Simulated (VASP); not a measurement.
# Bi (P6_3/mmc) in VASP: a series of runs, part 2 of 2

VASP 6.6.1.

### 3 Relaxation of cell and atoms, LDA

This run uses another cell than the first one, of 34.95 Å³/atom.

INCAR reads:

```
SYSTEM = Bi
PREC = Accurate
ENCUT = 600
EDIFF = 1E-6
ISMEAR = 1
SIGMA = 0.1
LREAL = .FALSE.
LASPH = .TRUE.
NELM = 80
ALGO = Normal
ISIF = 3
LWAVE = .FALSE.
LCHARG = .FALSE.
IBRION = 2
NSW = 60
EDIFFG = -0.01
```

KPOINTS reads:

```
regular mesh
0
G
  14 14 7
  0 0 0
```

POSCAR reads:

```
Bi
1.0
    3.6700000000      0.0000000000      0.0000000000
   -1.8350000000      3.1783132319      0.0000000000
    0.0000000000      0.0000000000      5.9931100000
Bi
2
Direct
    0.3333333333      0.6666666667      0.2500000000
    0.6666666667      0.3333333333      0.7500000000
```

Potentials or basis: VASP PAW LDA potentials, release 64 (Bi_d).

Started as:

```console
> cat potpaw_LDA.64/Bi_d/POTCAR > POTCAR
> mpirun -np 1 vasp_std > vasp.out
```

OUTCAR:

```text
SYSTEM = Bi
   PREC = Accurate
   ENCUT = 600
   EDIFF = 1E-6
   ISMEAR = 1
   LREAL = .FALSE.
   LASPH = .TRUE.
   NELM = 80
   ISIF = 3
   IBRION = 2
   NSW = 60
   EDIFFG = -0.01

 ion  position               nearest neighbor table
   1  0.333  0.667  0.250-   2 3.67   2 3.67   2 3.67   2 3.67   2 3.67   2 3.67
   2  0.667  0.333  0.750-   1 3.67   1 3.67   1 3.67   1 3.67   1 3.67   1 3.67

  LATTYP: Found a hexagonal cell.
 ALAT       =     3.6700000000
 C/A-ratio  =     1.6330000000

  Lattice vectors:

 A1 = (   3.6700000000,   0.0000000000,   0.0000000000)
 A2 = (  -1.8350000000,   3.1783132319,   0.0000000000)
 A3 = (   0.0000000000,   0.0000000000,   5.9931100000)

Analysis of symmetry for initial positions (statically):
=====================================================================
 Subroutine PRICEL returns:
 Original cell was already a primitive cell.

 Routine SETGRP: Setting up the symmetry group for a
 hexagonal supercell.

 Subroutine GETGRP returns: Found 24 space group operations
 (whereof 12 operations were pure point group operations)
 out of a pool of 24 trial point group operations.

The static configuration has the point symmetry D_3d.
 The point group associated with its full space group is D_6h.

Analysis of symmetry for dynamics (positions and initial velocities):
=====================================================================
 Subroutine PRICEL returns:
 Original cell was already a primitive cell.

 Routine SETGRP: Setting up the symmetry group for a
 hexagonal supercell.

 Subroutine GETGRP returns: Found 24 space group operations
 (whereof 12 operations were pure point group operations)
 out of a pool of 24 trial point group operations.

The dynamic configuration has the point symmetry D_3d.
 The point group associated with its full space group is D_6h.

 Subroutine INISYM returns: Found 24 space group operations
 (whereof 12 operations are pure point group operations),
 and found     1 'primitive' translations

----------------------------------------------------------------------------------------

                                     Primitive cell

  volume of cell :      69.9061

[... 110 lines left out ...]
  Fermi-wavevector in a.u.,A,eV,Ry     =   1.234839  2.333507 20.746527  1.524827
  Thomas-Fermi vector in A             =   2.369513
   LORBIT       =      0    0 simple, 1 ext, 2 COOP (PROOUT), +10 PAW based schemes
   GGA     = CA    functional components
   LHFCALC =     F    Hartree Fock is set to
   AEXX    =    0.0000 exact exchange contribution
   IVDW    =     0    specifies the selected vdW correction
   LEPSILON=     F    determine dielectric tensor
   LRPA    =     F    only Hartree local field effects (RPA)
 conjugate gradient relaxation of ions
 non-spin polarized calculation
 Methfessel and Paxton  Order N= 1 SIGMA  =   0.10
  energy-cutoff  :      600.00
  volume of cell :       69.91
 maximum number of plane-waves:      2361
 NGX is ok and might be reduce to    30

--------------------------------------- Ionic step        1  -------------------------------------------

 number of electron      30.0000002 magnetization

 Free energy of the ion-electron system (eV)
  ---------------------------------------------------
  ext. energy  EPLUGINS =         0.00000000
  ---------------------------------------------------
  free energy    TOTEN  =        -8.60607589 eV

  energy without entropy =       -8.60584489  energy(sigma->0) =       -8.60599889

 E-fermi :   6.3969     XC(G=0):  -9.9925

 val. band max:        6.3918924573   @ k =   0.2143   0.1429   0.4286
 cond. band min:       6.4090459572   @ k =   0.2857   0.0000   0.4286
 fundamental gap:      0.0171534998
 Fermi energy:         6.3968623335

 k-point     1 :       0.0000    0.0000    0.0000
  band No.  band energies     occupation
      1     -16.5978      2.00000
      2     -16.5883      2.00000
      3     -16.5808      2.00000
      4     -16.5808      2.00000
      5     -16.5754      2.00000
      6     -16.5754      2.00000
[... 620 lines left out ...]
  FREE ENERGIE OF THE ION-ELECTRON SYSTEM (eV)
  ---------------------------------------------------
  free  energy   TOTEN  =        -8.8898026541 eV

  energy  without entropy=       -8.8887866847  energy(sigma->0) =       -8.88946400

[... ionic steps 4 to 9 ...]

--------------------------------------- Ionic step       10  -------------------------------------------

 number of electron      29.9999999 magnetization

------------------------ aborting loop because EDIFF is reached ----------------------------------------
[... 67 lines left out ...]
--------------------------------------- Ionic step       12  -------------------------------------------

 number of electron      30.0000000 magnetization

 Free energy of the ion-electron system (eV)
  ---------------------------------------------------
  ext. energy  EPLUGINS =         0.00000000
  ---------------------------------------------------
  free energy    TOTEN  =        -8.90090402 eV

  energy without entropy =       -8.90187575  energy(sigma->0) =       -8.90122793

 E-fermi :   8.4294     XC(G=0): -10.7782

 val. band max:        8.4049508566   @ k =   0.3571   0.0000   0.4286
 cond. band min:       8.4633254807   @ k =   0.2143   0.0714   0.1429
 fundamental gap:      0.0583746241
 Fermi energy:         8.4294482734

 k-point     1 :       0.0000    0.0000    0.0000
  band No.  band energies     occupation
      1     -14.6624      2.00000
      2     -14.6441      2.00000
      3     -14.6377      2.00000
      4     -14.6377      2.00000
      5     -14.6286      2.00000
      6     -14.6286      2.00000
[... 548 lines left out ...]
  FREE ENERGIE OF THE ION-ELECTRON SYSTEM (eV)
  ---------------------------------------------------
  free  energy   TOTEN  =        -8.9009040215 eV

  energy  without entropy=       -8.9018757535  energy(sigma->0) =       -8.90122793

 reached required accuracy - stopping structural energy minimisation
```

OSZICAR:

```text
N       E                     dE             d eps       ncg     rms          rms(c)
DAV:   1     0.300595642096E+03    0.30060E+03   -0.17808E+04  3651   0.208E+03
DAV:   2     0.158130949236E+02   -0.28478E+03   -0.28042E+03  3660   0.476E+02
DAV:   3    -0.776444374421E+01   -0.23578E+02   -0.23004E+02  4308   0.157E+02
[... 99 lines left out ...]
DAV:   3    -0.890086364823E+01    0.44080E-02   -0.19797E-02  4677   0.216E+00    0.454E-02
DAV:   4    -0.890088874261E+01   -0.25094E-04   -0.56682E-04  3964   0.274E-01    0.192E-02
DAV:   5    -0.890090597680E+01   -0.17234E-04   -0.11798E-04  4712   0.132E-01    0.126E-02
DAV:   6    -0.890090402435E+01    0.19524E-05   -0.11525E-05  4405   0.549E-02    0.156E-03
DAV:   7    -0.890090402154E+01    0.28153E-08   -0.41220E-07  1956   0.723E-03
  12 F= -.89009040E+01 E0= -.89012279E+01  d E =-.310674E-04
```

Wall time 6.2 min (1 thread of Intel Xeon 6975P-C (Granite Rapids), shared host); peak memory 0.27 GiB.

Results:

```yaml
Free_energy: -8.9009 eV
Relaxed_volume: 29.54 Å³/atom
Relaxed_cell: a = 3.415 Å, b = 3.415 Å, c = 5.849 Å, α = 90.00°, β = 90.00°, γ = 120.00°
Space_group_after_relaxing_to_0.1_Å: P6_3/mmc (No. 194)
Energy_gained_by_relaxing: 147.4 meV/atom
Ionic_steps: 12
Pressure_after_relaxing: 0.0 GPa
Band_gap_on_the_k_mesh: zero (bands 15 and 16 overlap by 7.05 eV)
```

The path:
```
step  energy change (eV)  largest force (eV/Å)  pressure (GPa)  volume (Å³)
   1              0.0000                0.0000           -7.29        69.91
   2             -0.2189                0.0000            5.27        55.02
   3             -0.2837                0.0000            0.01        59.18
   4             -0.2836                0.0000           -0.23        59.39
   5             -0.2840                0.0000           -0.21        59.37
   6             -0.2863                0.0000           -0.21        59.34
   7             -0.2928                0.0000           -0.17        59.26
   8             -0.2882                0.0000            0.15        59.05
   9             -0.2948                0.0000           -0.11        59.20
  10             -0.2948                0.0000           -0.11        59.18
  11             -0.2939                0.0000            0.57        58.58
  12             -0.2948                0.0000            0.00        59.08
```

Final structure:
```cif
data_structure
_symmetry_space_group_name_H-M 'P 1'
_symmetry_Int_Tables_number 1
_cell_length_a 3.4153
_cell_length_b 3.4153
_cell_length_c 5.8491
_cell_angle_alpha 90.000
_cell_angle_beta 90.000
_cell_angle_gamma 120.000
_cell_volume 59.08
loop_
_atom_site_label
_atom_site_type_symbol
_atom_site_fract_x
_atom_site_fract_y
_atom_site_fract_z
_atom_site_occupancy
Bi1 Bi 0.33333 0.66667 0.25000 1
Bi2 Bi 0.66667 0.33333 0.75000 1
```

Caveat: the volume moved by over 15 % at a fixed basis, so the end points are rough; spin-orbit coupling is left out, which moves the levels of the heavy elements.

The gap in the log of VASP goes by the Fermi energy; the results here count the filled bands.